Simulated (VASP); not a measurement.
# TePtSe in VASP: notebook

TePtSe is run at these levels: PBE+D3(BJ); tasks: single point.

Program: VASP 6.6.1. These are calculated values, not measurements. Logs are shortened: lines on timing, memory, paths and dates and some standing lists are left out, and cuts for length are marked.

### 1 The cell of the first run

The cell holds a slab with vacuum, 3 atoms: a = 3.712 Å, b = 3.712 Å, c = 23.626 Å, α = 90.00°, β = 90.00°, γ = 120.00°.

### 2 Single point, PBE+D3(BJ)

File INCAR:

```
PREC = Accurate
ENCUT = 400
EDIFF = 1E-6
ISMEAR = 0
SIGMA = 0.1
LREAL = F
LASPH = T
NELM = 120
ALGO = Normal
ISIF = 2
LWAVE = F
LCHARG = T
LDIPOL = T
IDIPOL = 3
DIPOL = 0.5 0.5 0.256
GGA = PE
IVDW = 12
LELF = T
LVHAR = T
LVACPOTAV = T
NBANDS = 18
GGA_COMPAT = F
NELMDL = -8
```

File KPOINTS:

```
regular mesh
0
Gamma
  9 9 1
```

File POSCAR:

```
TePtSe
1.0
    3.7122635581      0.0000000000      0.0000000000
   -1.8561317791      3.2149145469      0.0000000000
    0.0000000000      0.0000000000     23.6262234577
Pt Se Te
1 1 1
Direct
    0.0000000000      0.0000000000      0.2587115269
    0.3333333333      0.6666666667      0.3201151357
    0.3333333333      0.6666666667      0.1904663269
```

Potentials or basis: VASP PAW PBE potentials, release 64 (Pt, Se, Te).

The run is started by

```bash
$ cat potpaw_PBE.64/Pt/POTCAR potpaw_PBE.64/Se/POTCAR potpaw_PBE.64/Te/POTCAR > POTCAR
$ mpirun -np 1 vasp_std > vasp.out
```

OUTCAR:

```text
PREC = Accurate
   ENCUT = 400
   EDIFF = 1E-6
   ISMEAR = 0
   LREAL = F
   LASPH = T
   NELM = 120
   ISIF = 2
   GGA = PE
   IVDW = 12
   NELMDL = -8
 IVDW          = 12

 ion  position               nearest neighbor table
   1  0.000  0.000  0.259-   2 2.59   2 2.59   2 2.59   3 2.68   3 2.68   3 2.68
   2  0.333  0.667  0.320-   1 2.59   1 2.59   1 2.59   3 3.06
   3  0.333  0.667  0.190-   1 2.68   1 2.68   1 2.68   2 3.06

  LATTYP: Found a hexagonal cell.
 ALAT       =     3.7122635581
 C/A-ratio  =     6.3643712490

  Lattice vectors:

 A1 = (   3.7122635581,   0.0000000000,   0.0000000000)
 A2 = (  -1.8561317791,   3.2149145469,   0.0000000000)
 A3 = (   0.0000000000,   0.0000000000,  23.6262234577)

Analysis of symmetry for initial positions (statically):
=====================================================================
 Subroutine PRICEL returns:
 Original cell was already a primitive cell.

 Routine SETGRP: Setting up the symmetry group for a
 hexagonal supercell.

 Subroutine GETGRP returns: Found  6 space group operations
 (whereof  6 operations were pure point group operations)
 out of a pool of 24 trial point group operations.

The static configuration has the point symmetry C_3v.

Analysis of symmetry for dynamics (positions and initial velocities):
=====================================================================
 Subroutine PRICEL returns:
 Original cell was already a primitive cell.

 Routine SETGRP: Setting up the symmetry group for a
 hexagonal supercell.

 Subroutine GETGRP returns: Found  6 space group operations
 (whereof  6 operations were pure point group operations)
 out of a pool of 24 trial point group operations.

The dynamic configuration has the point symmetry C_3v.

 Subroutine INISYM returns: Found  6 space group operations
 (whereof  6 operations are pure point group operations),
 and found     1 'primitive' translations

----------------------------------------------------------------------------------------

                                     Primitive cell

  volume of cell :     281.9698

  direct lattice vectors                    reciprocal lattice vectors
     3.712263558  0.000000000  0.000000000     0.269377425  0.155525129  0.000000000
    -1.856131779  3.214914547  0.000000000     0.000000000  0.311050258  0.000000000
     0.000000000  0.000000000 23.626223458     0.000000000  0.000000000  0.042325850

  length of vectors
     3.712263558  3.712263558 23.626223458     0.311050258  0.311050258  0.042325850

  position of ions in fractional coordinates (direct lattice)
     0.000000000  0.000000000  0.258711527
     0.333333333  0.666666667  0.320115136
     0.333333333  0.666666667  0.190466327

  ion indices of the primitive-cell ions
   primitive index   ion index
                 1           1
                 2           2
                 3           3

----------------------------------------------------------------------------------------

 KPOINTS: regular mesh

Automatic generation of k-mesh.
 Grid dimensions read from file:
 generate k-points for:    9    9    1

 Generating k-lattice:

  Cartesian coordinates                     Fractional coordinates (reciprocal lattice)
     0.029930825  0.017280570  0.000000000     0.111111111  0.000000000  0.000000000
     0.000000000  0.034561140  0.000000000     0.000000000  0.111111111  0.000000000
     0.000000000  0.000000000  0.042325850     0.000000000  0.000000000  1.000000000

  Length of vectors
     0.034561140  0.034561140  0.042325850

  Shift w.r.t. Gamma in fractional coordinates (k-lattice)
     0.000000000  0.000000000  0.000000000

 Subroutine IBZKPT returns following result:
 ===========================================

 Found     12 irreducible k-points:

 Following reciprocal coordinates:
            Coordinates               Weight
  0.000000  0.000000  0.000000      1.000000
  0.111111  0.000000  0.000000      6.000000
  0.222222  0.000000  0.000000      6.000000
  0.333333  0.000000  0.000000      6.000000
  0.444444  0.000000  0.000000      6.000000
  0.111111  0.111111  0.000000      6.000000
  0.222222  0.111111  0.000000     12.000000
  0.333333  0.111111  0.000000     12.000000
  0.444444  0.111111  0.000000      6.000000
  0.222222  0.222222  0.000000      6.000000
  0.333333  0.222222  0.000000     12.000000
  0.333333  0.333333  0.000000      2.000000
   k-points           NKPTS =     12   k-points in BZ     NKDIM =     12   number of bands    NBANDS=     18
   number of dos      NEDOS =    301   number of ions     NIONS =      3
   total plane-waves  NPLWV =  92160
   dimension x,y,z NGX =    24 NGY =   24 NGZ =  160
   dimension x,y,z NGXF=    48 NGYF=   48 NGZF=  320
   ions per type =               1   1   1
   NGX,Y,Z   is equivalent  to a cutoff of  10.75, 10.75, 11.26 a.u.
   NGXF,Y,Z  is equivalent  to a cutoff of  21.50, 21.50, 22.52 a.u.
 SYSTEM =  unknown system
   PREC   = accura    normal or accurate (medium, high low for compatibility)
   ISTART =      0    job   : 0-new  1-cont  2-samecut
   ICHARG =      2    charge: 1-file 2-atom 10-const
   ISPIN  =      1    spin polarized calculation?
   LNONCOLLINEAR =      F non collinear calculations
   LSORBIT =      F    spin-orbit coupling
   LASPH  =      T    aspherical Exc in radial PAW
   ENCUT  =  400.0 eV  29.40 Ry    5.42 a.u.   6.05  6.05 38.53*2*pi/ulx,y,z
   NELM   =    120;   NELMIN=  2; NELMDL= -8     # of ELM steps
   EDIFF  = 0.1E-05   stopping-criterion for ELM
   LREAL  =      F    real-space projection
   EDIFFG = 0.1E-04   stopping-criterion for IOM
   NSW    =      0    number of steps for IOM
   IBRION =     -1    ionic relax: 0-MD 1-quasi-New 2-CG
   NFREE  =      0    steps in history (QN), initial steepest desc. (CG)
   ISIF   =      2    stress and relaxation
   ISYM   =      2    0-nonsym 1-usesym 2-fastsym
   POTIM  = 0.5000    time-step for ionic-motion
   TEBEG  =    0.0;   TEEND  =   0.0 temperature during run
   PSTRESS=    0.0 pullay stress
   NELECT =      22.0000    total number of electrons
   NUPDOWN=      -1.0000    fix difference up-down
   EMIN   =  10.00;   EMAX   =-10.00  energy-range for DOS
   EFERMI =   0.00;   METHOD = LEGACY
   ISMEAR =     0;   SIGMA  =   0.10  broadening in eV -4-tet -1-fermi 0-gaus
   EFERMI_NEDOS =   21; number of points for ismear=-14 and -15
   IALGO  =     38    algorithm
   IMIX   =      4    mixing-type and parameters
     AMIX     =   0.40;   BMIX     =  1.00
     AMIX_MAG =   1.60;   BMIX_MAG =  1.00
  volume/ion in A,a.u.               =      93.99       634.28
  Fermi-wavevector in a.u.,A,eV,Ry     =   0.699544  1.321946  6.658167  0.489361
  Thomas-Fermi vector in A             =   1.783452
   LORBIT       =      0    0 simple, 1 ext, 2 COOP (PROOUT), +10 PAW based schemes
   GGA     = PE    functional components
   LHFCALC =     F    Hartree Fock is set to
   AEXX    =    0.0000 exact exchange contribution
   IVDW    =    12    specifies the selected vdW correction
   LEPSILON=     F    determine dielectric tensor
   LRPA    =     F    only Hartree local field effects (RPA)
 non-spin polarized calculation
 Gauss-broadening in eV      SIGMA  =   0.10
  energy-cutoff  :      400.00
  volume of cell :      281.97
 maximum number of plane-waves:      5172
   NGX = 13   NGY = 13   NGZ = 77

 dipolmoment           0.000000      0.000000     -0.055838 electrons x Angstroem

 number of electron      21.9999999 magnetization

 dipolmoment           0.000000      0.000000      0.043768 electrons x Angstroem

 Free energy of the ion-electron system (eV)
  ---------------------------------------------------
  ext. energy  EPLUGINS =         0.00000000
  ---------------------------------------------------
  free energy    TOTEN  =       -12.71344426 eV

  energy without entropy =      -12.69319894  energy(sigma->0) =      -12.70332160

 E-fermi :  -1.5576     XC(G=0):  -3.1427

 val. band max:       -1.5866637170   @ k =   0.1111   0.1111   0.0000
 cond. band min:      -1.5388850495   @ k =   0.2222   0.1111   0.0000
 fundamental gap:      0.0477786675
 Fermi energy:        -1.5575529644

 k-point     1 :       0.0000    0.0000    0.0000
  band No.  band energies     occupation
      1     -16.0351      2.00000
      2     -14.1216      2.00000
      3      -7.7716      2.00000
      4      -6.3080      2.00000
      5      -6.3080      2.00000
      6      -5.7278      2.00000
[... 10 lines left out ...]
     17       2.9604      0.00000
     18       3.8291      0.00000

 k-point     2 :       0.1111    0.0000    0.0000
  band No.  band energies     occupation
      1     -15.9300      2.00000
      2     -14.0411      2.00000
      3      -7.6424      2.00000
      4      -6.4792      2.00000
      5      -6.2131      2.00000
      6      -5.8455      2.00000
[... 10 lines left out ...]
     17       3.1436      0.00000
     18       4.0362      0.00000

 k-point     3 :       0.2222    0.0000    0.0000
  band No.  band energies     occupation
      1     -15.6508      2.00000
      2     -13.8129      2.00000
      3      -7.3769      2.00000
      4      -6.8342      2.00000
      5      -6.1373      2.00000
      6      -6.1176      2.00000
[... 10 lines left out ...]
     17       3.5991      0.00000
     18       4.2639      0.00000

 k-point     4 :       0.3333    0.0000    0.0000
  band No.  band energies     occupation
      1     -15.3084      2.00000
      2     -13.4904      2.00000
      3      -7.6847      2.00000
      4      -6.7345      2.00000
      5      -6.4100      2.00000
      6      -6.3367      2.00000
[... 10 lines left out ...]
     17       4.3192      0.00000
     18       4.4291      0.00000

 k-point     5 :       0.4444    0.0000    0.0000
  band No.  band energies     occupation
      1     -15.0700      2.00000
      2     -13.2190      2.00000
      3      -8.1462      2.00000
      4      -6.7391      2.00000
      5      -6.5167      2.00000
      6      -6.4743      2.00000
[... 10 lines left out ...]
     17       4.6619      0.00000
     18       5.2195      0.00000

 k-point     6 :       0.1111    0.1111    0.0000
  band No.  band energies     occupation
      1     -15.7375      2.00000
      2     -13.8863      2.00000
      3      -7.4234      2.00000
      4      -6.7540      2.00000
      5      -6.1575      2.00000
      6      -5.9735      2.00000
[... 10 lines left out ...]
     17       3.4552      0.00000
     18       4.3815      0.00000

 k-point     7 :       0.2222    0.1111    0.0000
  band No.  band energies     occupation
      1     -15.4244      2.00000
      2     -13.6063      2.00000
      3      -7.4216      2.00000
      4      -6.8317      2.00000
      5      -6.5032      2.00000
      6      -6.0746      2.00000
[... 10 lines left out ...]
     17       4.0996      0.00000
     18       4.6866      0.00000

 k-point     8 :       0.3333    0.1111    0.0000
  band No.  band energies     occupation
      1     -15.1302      2.00000
      2     -13.2925      2.00000
      3      -7.8742      2.00000
      4      -6.8805      2.00000
      5      -6.5916      2.00000
      6      -6.1031      2.00000
[... 10 lines left out ...]
     17       4.8019      0.00000
     18       4.8831      0.00000

 k-point     9 :       0.4444    0.1111    0.0000
  band No.  band energies     occupation
      1     -15.0092      2.00000
      2     -13.1408      2.00000
      3      -8.1086      2.00000
      4      -7.0246      2.00000
      5      -6.5871      2.00000
      6      -6.0829      2.00000
[... 10 lines left out ...]
     17       4.9301      0.00000
     18       5.1388      0.00000

 k-point    10 :       0.2222    0.2222    0.0000
  band No.  band energies     occupation
      1     -15.1556      2.00000
      2     -13.3221      2.00000
      3      -7.6505      2.00000
      4      -6.9799      2.00000
      5      -6.5689      2.00000
      6      -5.9320      2.00000
[... 10 lines left out ...]
     17       4.6624      0.00000
     18       4.9815      0.00000

 k-point    11 :       0.3333    0.2222    0.0000
  band No.  band energies     occupation
      1     -14.9741      2.00000
      2     -13.0949      2.00000
      3      -7.8076      2.00000
      4      -7.2884      2.00000
      5      -6.4744      2.00000
      6      -5.7049      2.00000
[... 10 lines left out ...]
     17       5.3932      0.00000
     18       6.0136      0.00000

 k-point    12 :       0.3333    0.3333    0.0000
  band No.  band energies     occupation
      1     -14.9128      2.00000
      2     -13.0101      2.00000
      3      -7.6219      2.00000
      4      -7.4843      2.00000
      5      -6.2587      2.00000
      6      -6.2309      2.00000
[... 10 lines left out ...]
     17       6.0990      0.00000
     18       6.1172      0.00000

------------------------ aborting loop because EDIFF is reached ----------------------------------------

 Edisp (eV)   -1.00297

 E8    (eV) :    -0.4742

  FORCE on cell =-STRESS in cart. coord.  units (eV):
  Direction    XX          YY          ZZ          XY          YZ          ZX
  --------------------------------------------------------------------------------------
  -------------------------------------------------------------------------------------
  Total       0.02805     0.02805    -0.18697    -0.00000     0.00000    -0.00000
  in kB       0.15937     0.15937    -1.06239    -0.00000     0.00000    -0.00000
  external pressure =       -0.25 kB  Pullay stress =        0.00 kB

 VOLUME and BASIS-vectors are now :
 -----------------------------------------------------------------------------
  energy-cutoff  :      400.00
  volume of cell :      281.97
      direct lattice vectors                 reciprocal lattice vectors
     3.712263558  0.000000000  0.000000000     0.269377425  0.155525129  0.000000000
    -1.856131779  3.214914547  0.000000000     0.000000000  0.311050258  0.000000000
     0.000000000  0.000000000 23.626223458     0.000000000  0.000000000  0.042325850

 POSITION                                       TOTAL-FORCE (eV/Angst)
 -----------------------------------------------------------------------------------
      0.00000      0.00000      6.11238        -0.000000      0.000000      0.037862
     -0.00000      2.14328      7.56311         0.000000     -0.000000     -0.061838
     -0.00000      2.14328      4.50000         0.000000     -0.000000      0.023976
 -----------------------------------------------------------------------------------
    total drift:                                0.000000     -0.000000      0.000122

  FREE ENERGIE OF THE ION-ELECTRON SYSTEM (eV)
  ---------------------------------------------------
  free  energy   TOTEN  =       -13.7164191372 eV

  energy  without entropy=      -13.6961738186  energy(sigma->0) =      -13.70629648

 vacuum level on the upper side and lower side of the slab         3.207         2.542
```

It took 67 s on 1 thread of Intel Xeon 8481C, shared host; peak memory 0.3 GiB.

What came out:

- Free energy: -13.7164 eV
- Largest force: 0.062 eV/Å
- Band gap on the k mesh: zero (bands 11 and 12 overlap by 0.63 eV)
- Dispersion energy per atom: -0.334 eV

Forces in eV/Å, atoms in the order of the input:
```
Pt   0.000  0.000  0.038
Se   0.000  0.000 -0.062
Te   0.000  0.000  0.024
```

Caveat: spin-orbit coupling is left out, which moves the levels of the heavy elements.

### 3 Single point, PBE+D3(BJ)

This run uses another cell than the first one.

File INCAR:

```
PREC = Accurate
ENCUT = 400
EDIFF = 1E-6
ISMEAR = 0
SIGMA = 0.1
LREAL = False
LASPH = True
NELM = 120
ALGO = Normal
ISIF = 2
LWAVE = False
LCHARG = False
LDIPOL = True
IDIPOL = 3
DIPOL = 0.5 0.5 0.500
GGA = PE
IVDW = 12
NBANDS = 18
GGA_COMPAT = False
NELMDL = -8
```

File KPOINTS:

```
Automatic mesh
0
Gamma
  6 6 1
```

File POSCAR:

```
TePtSe
1.0
    3.6769881204      0.0000000000      0.0000000000
   -1.8384940602      3.1843651217      0.0000000000
    0.0000000000      0.0000000000     32.0000000000
Pt Se Te
1 1 1
Direct
    0.0000000000      0.0000000000      0.5014235733
    0.3333333333      0.6666666667      0.5480099413
    0.3333333333      0.6666666667      0.4505664854
```

Potentials or basis: VASP PAW PBE potentials, release 64 (Pt, Se, Te).

The run is started by

```bash
$ cat potpaw_PBE.64/Pt/POTCAR potpaw_PBE.64/Se/POTCAR potpaw_PBE.64/Te/POTCAR > POTCAR
$ mpirun -np 1 vasp_std > vasp.out
```

It took 78 s on 1 thread of Intel Xeon 8481C, shared host; peak memory 0.35 GiB.

The run converged. Its results:

```yaml
Free_energy: -13.7398 eV
Largest_force: 0.028 eV/Å
Band_gap_on_the_k_mesh: zero (bands 11 and 12 overlap by 0.74 eV)
Dispersion_energy_per_atom: -0.339 eV
```

Forces in eV/Å, atoms in the order of the input:
```
Pt   0.000  0.000 -0.026
Se   0.000  0.000 -0.002
Te   0.000  0.000  0.028
```

Levels at points of the mesh, in eV from the Fermi level:
```csv
k point,band 9,band 10,band 11,band 12,band 13,band 14
"(0.00, 0.00, 0.00)",-1.60,0.60,0.60,1.41,1.41,2.83
"(0.50, 0.00, 0.00)",-2.75,-2.11,-1.49,1.08,1.40,2.37
```

Caveat: spin-orbit coupling is left out, which moves the levels of the heavy elements.

### 4 Single point, PBE+D3(BJ)

This run uses another cell than the first one.

INCAR is that of step 3.

File KPOINTS:

```
regular mesh
0
Gamma
  6 6 1
```

File POSCAR:

```
TePtSe
1.0
    3.4362521600      0.0000000000      0.0000000000
   -1.7181260800      2.9758816644      0.0000000000
    0.0000000000      0.0000000000     32.0000000000
Pt Se Te
1 1 1
Direct
    0.0000000000      0.0000000000      0.5000000000
    0.3333333333      0.6666666667      0.5504066939
    0.3333333333      0.6666666667      0.4495933061
```

The run is started by

```bash
$ cat potpaw_PBE.64/Pt/POTCAR potpaw_PBE.64/Se/POTCAR potpaw_PBE.64/Te/POTCAR > POTCAR
$ mpirun -np 1 vasp_std > vasp.out
```

Wall time 76 s (1 thread of Intel Xeon (Emerald Rapids), shared host); peak memory 0.35 GiB.

It converged, with:

- Free energy: -13.4075 eV
- Largest force: 1.798 eV/Å
- Band gap on the k mesh: zero (bands 11 and 12 overlap by 1.27 eV)
- Dispersion energy per atom: -0.385 eV

Forces in eV/Å, atoms in the order of the input:
```
Pt   0.000  0.000  1.099
Se   0.000  0.000  0.698
Te   0.000  0.000 -1.798
```

Levels at points of the mesh, in eV from the Fermi level:
```
           k point  band 9  band 10  band 11  band 12  band 13  band 14
(0.00, 0.00, 0.00)   -2.49     0.94     0.94     2.18     2.18     3.02
(0.50, 0.00, 0.00)   -3.18    -2.06    -1.39     1.22     1.74     2.02
```

Caveat: spin-orbit coupling is left out, which moves the levels of the heavy elements.

### 5 Summary

```csv
cell,k mesh,gap on the mesh (eV),largest force (eV/Å)
"a = 3.712, b = 3.712, c = 23.626 Å, angles 90.0, 90.0, 120.0°, 3 atoms, atomic positions A",9 × 9 × 1,none,0.06
"a = 3.677, b = 3.677, c = 32.000 Å, angles 90.0, 90.0, 120.0°, 3 atoms, atomic positions B",6 × 6 × 1,none,0.03
"a = 3.436, b = 3.436, c = 32.000 Å, angles 90.0, 90.0, 120.0°, 3 atoms, atomic positions C",6 × 6 × 1,none,1.80
```

Alike in all rows: task single point; level PBE+D3(BJ); potentials or basis VASP PAW PBE potentials, release 64 (Pt, Se, Te); no spin polarisation; cutoff (eV) 400; smearing gaussian 0.1 eV.

Caveats: spin-orbit coupling is left out, which moves the levels of the heavy elements.

Total energies depend on the potentials used, so only differences within one code and one set of settings carry meaning.

The gap in the log of VASP goes by the Fermi energy; the results here count the filled bands.